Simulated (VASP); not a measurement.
# Cl (Cmce) in VASP: single point with PBE

Aim: the single point of Cl with PBE.

All numbers are computed with VASP 6.6.1; they aren't measurements. Logs are shortened: lines on timing, memory, paths and dates and some standing lists are left out, and cuts for length are marked.

## 1. The cell of the first run

The structure is orthorhombic, space group Cmce (No. 64). The conventional cell has a = 4.933 Å, b = 3.366 Å, c = 7.747 Å, α = 90.00°, β = 90.00°, γ = 90.00°. Within 3.2 Å of Cl (site symmetry m) lie 12 Cl at 2.37 to 3.19 Å.

## 2. Single point, PBE

File POSCAR:

```
Cl
1.0
    2.4664140000      1.6828290000      0.0000000000
    2.4664140000     -1.6828290000      0.0000000000
    0.0000000000      0.0000000000     -7.7470740000
Cl
4
Direct
    0.1940000000      0.8060000000      0.8720000000
    0.3060000000      0.6940000000      0.3720000000
    0.8060000000      0.1940000000      0.1280000000
    0.6940000000      0.3060000000      0.6280000000
```

File INCAR.step1:

```
ALGO = Normal ; EDIFF = 1E-7
ENCUT = 520 ; GGA = PE
ISIF = 2 ; ISMEAR = -1
LASPH = True ; LCHARG = True
LREAL = False ; LWAVE = False
NBANDS = 22 ; NELM = 100
PREC = Accurate ; SIGMA = 0.083
```

File KPOINTS.step1:

```
k-points
0
Gamma
  12 12 5
```

File INCAR.step2:

```
ALGO = Normal ; EDIFF = 1E-7
ENCUT = 520 ; GGA = PE
ICHARG = 11 ; ISIF = 2
ISMEAR = -5 ; LASPH = True
LCHARG = False ; LORBIT = 10
LREAL = False ; LWAVE = False
NEDOS = 1001 ; NELM = 100
PREC = Accurate ; SIGMA = 0.083
```

File KPOINTS.step2:

```
k-points
0
Gamma
  18 18 8
```

Potentials or basis: VASP PAW PBE potentials, release 64 (Cl).

Run with:

```bash
> cat potpaw_PBE.64/Cl/POTCAR > POTCAR
> cp INCAR.step1 INCAR
> cp KPOINTS.step1 KPOINTS
> mpirun -np 1 vasp_std > vasp.out
> cp INCAR.step2 INCAR
> cp KPOINTS.step2 KPOINTS
> mpirun -np 1 vasp_std > vasp.out
```

OUTCAR:

```text
EDIFF = 1E-7
   ENCUT = 520
   GGA = PE
   ICHARG = 11
   ISIF = 2
   ISMEAR = -5
   LASPH = True
   LORBIT = 10
   LREAL = False
   NELM = 100
   PREC = Accurate

 ion  position               nearest neighbor table
   1  0.194  0.806  0.872-   3 2.37   4 2.53   4 2.53
   2  0.306  0.694  0.372-   4 2.37   3 2.53   3 2.53
   3  0.806  0.194  0.128-   1 2.37   2 2.53   2 2.53
   4  0.694  0.306  0.628-   2 2.37   1 2.53   1 2.53

  LATTYP: Found a base centered orthorhombic cell.
 ALAT       =     3.3656580000
 B/A-ratio  =     1.4656355459
 C/A-ratio  =     2.3018007177

  Lattice vectors:

 A1 = (  -2.4664140000,   1.6828290000,   0.0000000000)
 A2 = (   2.4664140000,   1.6828290000,   0.0000000000)
 A3 = (   0.0000000000,   0.0000000000,  -7.7470740000)

Analysis of symmetry for initial positions (statically):
=====================================================================
 Subroutine PRICEL returns:
 Original cell was already a primitive cell.

 Routine SETGRP: Setting up the symmetry group for a
 base centered orthorhombic supercell.

 Subroutine GETGRP returns: Found  8 space group operations
 (whereof  4 operations were pure point group operations)
 out of a pool of  8 trial point group operations.

The static configuration has the point symmetry C_2h.
 The point group associated with its full space group is D_2h.

Analysis of symmetry for dynamics (positions and initial velocities):
=====================================================================
 Subroutine PRICEL returns:
 Original cell was already a primitive cell.

 Routine SETGRP: Setting up the symmetry group for a
 base centered orthorhombic supercell.

 Subroutine GETGRP returns: Found  8 space group operations
 (whereof  4 operations were pure point group operations)
 out of a pool of  8 trial point group operations.

The dynamic configuration has the point symmetry C_2h.
 The point group associated with its full space group is D_2h.

 Subroutine INISYM returns: Found  8 space group operations
 (whereof  4 operations are pure point group operations),
 and found     1 'primitive' translations

----------------------------------------------------------------------------------------

                                     Primitive cell

  volume of cell :      64.3093

  direct lattice vectors                    reciprocal lattice vectors
     2.466414000  1.682829000  0.000000000     0.202723468  0.297118721  0.000000000
     2.466414000 -1.682829000  0.000000000     0.202723468 -0.297118721  0.000000000
     0.000000000  0.000000000 -7.747074000     0.000000000  0.000000000 -0.129080992

  length of vectors
     2.985818391  2.985818391  7.747074000     0.359689225  0.359689225  0.129080992

  position of ions in fractional coordinates (direct lattice)
     0.194000000  0.806000000  0.872000000
     0.306000000  0.694000000  0.372000000
     0.806000000  0.194000000  0.128000000
     0.694000000  0.306000000  0.628000000

  ion indices of the primitive-cell ions
   primitive index   ion index
                 1           1
                 2           2
                 3           3
                 4           4

----------------------------------------------------------------------------------------

 KPOINTS: k-points

Automatic generation of k-mesh.
 Grid dimensions read from file:
 generate k-points for:   18   18    8

 Generating k-lattice:

  Cartesian coordinates                     Fractional coordinates (reciprocal lattice)
     0.011262415  0.016506596  0.000000000     0.055555556  0.000000000  0.000000000
     0.011262415 -0.016506596  0.000000000     0.000000000  0.055555556  0.000000000
     0.000000000  0.000000000 -0.016135124     0.000000000  0.000000000  0.125000000

  Length of vectors
     0.019982735  0.019982735  0.016135124

  Shift w.r.t. Gamma in fractional coordinates (k-lattice)
     0.000000000  0.000000000  0.000000000

 TETIRR: Found   3888 inequivalent tetrahedra from    15552

 Subroutine IBZKPT returns following result:
 ===========================================

 Found    455 irreducible k-points:

 Following reciprocal coordinates:
            Coordinates               Weight
  0.000000  0.000000  0.000000      1.000000
  0.055556  0.000000  0.000000      4.000000
  0.111111  0.000000  0.000000      4.000000
  0.166667  0.000000  0.000000      4.000000
  0.222222  0.000000  0.000000      4.000000
  0.277778  0.000000  0.000000      4.000000
[... 16 lines left out ...]
 -0.277778  0.055556  0.000000      4.000000
 -0.222222  0.055556  0.000000      4.000000
 [... further k-points ...]
   k-points           NKPTS =    455   k-points in BZ     NKDIM =    455   number of bands    NBANDS=     18
   number of dos      NEDOS =   1001   number of ions     NIONS =      4
   total plane-waves  NPLWV =  34560
   dimension x,y,z NGX =    24 NGY =   24 NGZ =   60
   dimension x,y,z NGXF=    48 NGYF=   48 NGZF=  120
   ions per type =               4
   NGX,Y,Z   is equivalent  to a cutoff of  13.36, 13.36, 12.88 a.u.
   NGXF,Y,Z  is equivalent  to a cutoff of  26.73, 26.73, 25.75 a.u.
 SYSTEM =  unknown system
   PREC   = accura    normal or accurate (medium, high low for compatibility)
   ISTART =      0    job   : 0-new  1-cont  2-samecut
   ICHARG =     11    charge: 1-file 2-atom 10-const
   ISPIN  =      1    spin polarized calculation?
   LNONCOLLINEAR =      F non collinear calculations
   LSORBIT =      F    spin-orbit coupling
   LASPH  =      T    aspherical Exc in radial PAW
   ENCUT  =  520.0 eV  38.22 Ry    6.18 a.u.   5.55  5.55 14.40*2*pi/ulx,y,z
   NELM   =    100;   NELMIN=  2; NELMDL=  0     # of ELM steps
   EDIFF  = 0.1E-06   stopping-criterion for ELM
   LREAL  =      F    real-space projection
   EDIFFG = 0.1E-05   stopping-criterion for IOM
   NSW    =      0    number of steps for IOM
   IBRION =     -1    ionic relax: 0-MD 1-quasi-New 2-CG
   NFREE  =      0    steps in history (QN), initial steepest desc. (CG)
   ISIF   =      2    stress and relaxation
   ISYM   =      2    0-nonsym 1-usesym 2-fastsym
   POTIM  = 0.5000    time-step for ionic-motion
   TEBEG  =    0.0;   TEEND  =   0.0 temperature during run
   PSTRESS=    0.0 pullay stress
   NELECT =      28.0000    total number of electrons
   NUPDOWN=      -1.0000    fix difference up-down
   EMIN   =  10.00;   EMAX   =-10.00  energy-range for DOS
   EFERMI =   0.00;   METHOD = LEGACY
   ISMEAR =    -5;   SIGMA  =   0.08  broadening in eV -4-tet -1-fermi 0-gaus
   EFERMI_NEDOS =   21; number of points for ismear=-14 and -15
   IALGO  =     38    algorithm
   IMIX   =      4    mixing-type and parameters
     AMIX     =   0.40;   BMIX     =  1.00
     AMIX_MAG =   1.60;   BMIX_MAG =  1.00
  volume/ion in A,a.u.               =      16.08       108.50
  Fermi-wavevector in a.u.,A,eV,Ry     =   1.240803  2.344778 20.947433  1.539593
  Thomas-Fermi vector in A             =   2.375228
   LORBIT       =     10    0 simple, 1 ext, 2 COOP (PROOUT), +10 PAW based schemes
   GGA     = PE    functional components
   LHFCALC =     F    Hartree Fock is set to
   AEXX    =    0.0000 exact exchange contribution
   IVDW    =     0    specifies the selected vdW correction
   LEPSILON=     F    determine dielectric tensor
   LRPA    =     F    only Hartree local field effects (RPA)
 non-spin polarized calculation
 Fermi weights with tetrahedron method with Bloechl corrections
  energy-cutoff  :      520.00
  volume of cell :       64.31
 maximum number of plane-waves:      1764
 NGX is ok and might be reduce to    24

 number of electron      28.0000000 magnetization

 Free energy of the ion-electron system (eV)
  ---------------------------------------------------
  ext. energy  EPLUGINS =         0.00000000
  ---------------------------------------------------
  free energy    TOTEN  =        -4.20609939 eV

  energy without entropy =       -4.20609939  energy(sigma->0) =       -4.20609939

 E-fermi :   5.6745     XC(G=0): -10.8831

 val. band max:        5.6937715937   @ k =  -0.1667   0.0556   0.0000
 cond. band min:       5.6582758585   @ k =  -0.4444   0.4444   0.0000
 fundamental gap:     -0.0354957353
 Fermi energy:         5.6744667691

 k-point     1 :       0.0000    0.0000    0.0000
  band No.  band energies     occupation
      1     -12.4544      2.00000
      2     -10.7055      2.00000
      3     -10.5535      2.00000
      4      -7.4228      2.00000
      5      -1.2294      2.00000
      6       2.2899      2.00000
[... 10 lines left out ...]
     17      12.3744      0.00000
     18      14.8088      0.00000

 k-point     2 :       0.0556    0.0000    0.0000
  band No.  band energies     occupation
      1     -12.4148      2.00000
      2     -10.6715      2.00000
      3     -10.5255      2.00000
      4      -7.4301      2.00000
      5      -1.1941      2.00000
      6       2.2038      2.00000
[... 10 lines left out ...]
     17      12.5404      0.00000
     18      14.9526      0.00000

 k-point     3 :       0.1111    0.0000    0.0000
  band No.  band energies     occupation
      1     -12.2968      2.00000
      2     -10.5708      2.00000
      3     -10.4434      2.00000
      4      -7.4559      2.00000
      5      -1.0922      2.00000
      6       1.9061      2.00000
[... 10 lines left out ...]
     17      12.9830      0.00000
     18      15.2636      0.00000

 k-point     4 :       0.1667    0.0000    0.0000
  band No.  band energies     occupation
      1     -12.1032      2.00000
      2     -10.4081      2.00000
      3     -10.3147      2.00000
      4      -7.5115      2.00000
      5      -0.9384      2.00000
      6       1.3114      2.00000
[... 10 lines left out ...]
     17      13.5928      0.00000
     18      15.3371      0.00000

 k-point     5 :       0.2222    0.0000    0.0000
  band No.  band energies     occupation
      1     -11.8393      2.00000
      2     -10.1915      2.00000
      3     -10.1525      2.00000
      4      -7.6131      2.00000
      5      -0.7753      2.00000
      6       0.5826      2.00000
[... 10 lines left out ...]
     17      14.2777      0.00000
     18      14.9724      0.00000

 k-point     6 :       0.2778    0.0000    0.0000
  band No.  band energies     occupation
      1     -11.5134      2.00000
      2      -9.9784      2.00000
      3      -9.9335      2.00000
      4      -7.7756      2.00000
      5      -0.7202      2.00000
      6      -0.1330      2.00000
[... 307 lines left out ...]
 k-point    21 :      -0.3889    0.0556    0.0000
  band No.  band energies     occupation
      1     -10.5171      2.00000
      2      -9.7604      2.00000
      3      -9.2202      2.00000
      4      -8.4557      2.00000
      5      -1.4159      2.00000
      6      -1.4028      2.00000
[... 10 lines left out ...]
     17      13.9561      0.00000
     18      14.0246      0.00000

 k-point    22 :      -0.3333    0.0556    0.0000
  band No.  band energies     occupation
      1     -10.9279      2.00000
      2      -9.7920      2.00000
      3      -9.5062      2.00000
      4      -8.1872      2.00000
      5      -1.0848      2.00000
      6      -1.0238      2.00000
[... 10 lines left out ...]
     17      14.2749      0.00000
     18      14.3106      0.00000

 k-point    23 :      -0.2778    0.0556    0.0000
  band No.  band energies     occupation
      1     -11.3215      2.00000
      2      -9.9167      2.00000
      3      -9.7946      2.00000
      4      -7.9460      2.00000
      5      -0.8007      2.00000
      6      -0.4863      2.00000
[... 10 lines left out ...]
     17      14.6826      0.00000
     18      14.7027      0.00000

 k-point    24 :      -0.2222    0.0556    0.0000
  band No.  band energies     occupation
      1     -11.6726      2.00000
      2     -10.0806      2.00000
      3     -10.0655      2.00000
      4      -7.7561      2.00000
      5      -0.7318      2.00000
      6       0.1441      2.00000
[... 10 lines left out ...]
     17      15.0855      0.00000
     18      15.2003      0.00000

 [... further k-points ...]

------------------------ aborting loop because EDIFF is reached ----------------------------------------

  FORCE on cell =-STRESS in cart. coord.  units (eV):
  Direction    XX          YY          ZZ          XY          YZ          ZX
  --------------------------------------------------------------------------------------
  -------------------------------------------------------------------------------------
  Total       13.7938169      6.9050117      2.2332683      0.0000000      0.0000000      0.0000000
  in kB      343.6539768    172.0288702     55.6388077      0.0000000      0.0000000      0.0000000
  external PRESSURE =     190.4405516 kB  Pullay stress =       0.0000000 kB

 VOLUME and BASIS-vectors are now :
 -----------------------------------------------------------------------------
  energy-cutoff  :      520.00
  volume of cell :       64.31
      direct lattice vectors                 reciprocal lattice vectors
     2.466414000  1.682829000  0.000000000     0.202723468  0.297118721  0.000000000
     2.466414000 -1.682829000  0.000000000     0.202723468 -0.297118721  0.000000000
     0.000000000  0.000000000 -7.747074000     0.000000000  0.000000000 -0.129080992

 POSITION                                       TOTAL-FORCE (eV/Angst)
 -----------------------------------------------------------------------------------
      2.46641     -1.02989     -6.75545         0.000000     -0.711291     -1.124909
      2.46641     -0.65294     -2.88191         0.000000      0.711291     -1.124909
      2.46641      1.02989     -0.99163         0.000000      0.711291      1.124909
      2.46641      0.65294     -4.86516         0.000000     -0.711291      1.124909
 -----------------------------------------------------------------------------------
    total drift:                               -0.000000     -0.000000     -0.000000

  FREE ENERGIE OF THE ION-ELECTRON SYSTEM (eV)
  ---------------------------------------------------
  free  energy   TOTEN  =        -4.2060993882 eV

  energy  without entropy=       -4.2060993882  energy(sigma->0) =       -4.20609939

 total charge

# of ion       s       p       d       tot
------------------------------------------
    1        1.654   3.310   0.000   4.963
    2        1.654   3.310   0.000   4.963
    3        1.654   3.310   0.000   4.963
    4        1.654   3.310   0.000   4.963
--------------------------------------------------
tot          6.614  13.239   0.000  19.853
```

Wall time 3.2 min (1 thread of Intel Xeon Platinum 8559C (Emerald Rapids), shared host); peak memory 0.44 GiB.

Results:

```
Valence electrons inside the program's atomic spheres : Cl 4.96
```
